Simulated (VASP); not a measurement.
A run of VASP 6.6.1 is set up as follows.

The input INCAR:

```
SYSTEM = PtSe2
PREC = Accurate
ENCUT = 520
EDIFF = 1E-6
ISMEAR = 0
SIGMA = 0.05
LREAL = .False.
LASPH = .True.
NELM = 80
ALGO = Normal
ISIF = 2
LWAVE = .False.
LCHARG = .False.
LDIPOL = .True.
IDIPOL = 3
DIPOL = 0.5 0.5 0.500
GGA = PE
IVDW = 12
NBANDS = 18
```

File KPOINTS:

```
Automatic mesh
0
Gamma
  27 27 1
  0 0 0
```

POSCAR

```
PtSe2
1.0
    3.7071910316      0.0000000000      0.0000000000
   -1.8535955158      3.2105216101      0.0000000000
    0.0000000000      0.0000000000     22.6488608597
Se Pt
2 1
Direct
    0.6666666667      0.3333333333      0.4415233094
    0.3333333333      0.6666666667      0.5584766906
    0.0000000000      0.0000000000      0.4999999204
```

Potentials or basis: VASP PAW PBE potentials, release 64 (Se, Pt).

Launch:

```bash
$ cat potpaw_PBE.64/Se/POTCAR potpaw_PBE.64/Pt/POTCAR > POTCAR
$ mpirun -np 1 vasp_std > vasp.out
```

**Question.** Predict the band gap on the k mesh.

**Answer.** 1.35 eV (least direct gap 1.58 eV).

**Question.** What does it give for the dispersion energy per atom?

**Answer.** -0.299 eV.

Caveat: spin-orbit coupling is left out, which moves the levels of the heavy elements.

The PBE+D3(BJ) single point behind this (3 atoms in its input) took 7.5 min (wall time) on one MPI rank of Intel Xeon 8481C. The host was shared with other jobs, which can slow a run.
